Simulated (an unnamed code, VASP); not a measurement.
## K15RbCl16: VASP beside the unnamed code

```xyz
32
Lattice="0.0000 7.6784 7.6784 7.6784 0.0000 7.6784 7.6784 7.6784 0.0000" Properties=species:S:1:pos:R:3 pbc="T T T"
Rb    0.0000    0.0000    0.0000
K     0.0000    3.8392    3.8392
K     3.8392    0.0000    3.8392
K     3.8392    3.8392    0.0000
K     3.8392    3.8392    3.8392
K     3.8392    3.8392    7.6784
K     3.8392    7.6784    3.8392
K     3.8547    7.6784    7.6784
K     7.6784    3.8392    3.8392
K     7.6784    3.8547    7.6784
K     7.6784    7.6784    3.8547
K     7.6784    7.6784    7.6784
K     7.6784    7.6784   11.5021
K     7.6784   11.5021    7.6784
K    11.5021    7.6784    7.6784
K    11.5176   11.5176   11.5176
Cl    1.9423    1.9423    1.9423
Cl    1.9423    5.7361    5.7361
Cl    5.7361    1.9423    5.7361
Cl    5.7361    5.7361    1.9423
Cl    5.7639    5.7639    5.7639
Cl    5.7639    5.7639    9.5929
Cl    5.7639    9.5929    5.7639
Cl    5.7639    9.5929    9.5929
Cl    9.5929    5.7639    5.7639
Cl    9.5929    5.7639    9.5929
Cl    9.5929    9.5929    5.7639
Cl    9.5929    9.5929    9.5929
Cl    9.6207    9.6207   13.4145
Cl    9.6207   13.4145    9.6207
Cl   13.4145    9.6207    9.6207
Cl   13.4145   13.4145   13.4145
```

Alike in both runs: functional PBE; k mesh 2 × 2 × 2; occupations fermi-dirac, width 0.01 eV; no spin polarisation.

The unnamed code relaxed the structure, and its values are those at the end. VASP's run is a single point on that final structure, the one shown.

```csv
,VASP,unnamed code
version,VASP 6.6.1,unnamed code
potentials or method,"VASP PAW PBE potentials, release 64 (Rb_sv, K_sv, Cl)","plane-wave PAW, scalar-relativistic"
plane-wave cutoff (eV),520,420
valence electrons in the cell,256,256
```

VASP gave:

- gap on the k mesh at the Fermi level (eV): 4.82
- pressure (GPa): 0.1
- rms of the force components (eV/Å): 0.003

Question: Estimate the unnamed code's values.

Answer: gap on the k mesh at the Fermi level (eV): 4.82; pressure (GPa): 0.1; rms of the force components (eV/Å): 0.004.

The unnamed code's warnings: stress scf threshold loose.

Cost of the runs:

|  | VASP | unnamed code |
| --- | --- | --- |
| wall time | not given | 91 s |
| run on | 1 core | 1 thread |
| processor | Intel Xeon 6975P-C (Granite Rapids) | Arm Neoverse V2 |
| launch command | `mpirun -np 1 vasp_std > vasp.out` | `dft run input.yaml --threads 1 --pin off --max-ram 3072MiB --backend cpu --events-out ev --progress --plain --runs-dir out` |

Each run was timed once on a shared host, so it is rough. The unnamed code's time covers its whole relaxation, of 3 steps. The unnamed code was a development build. These times show the scale of the cost.
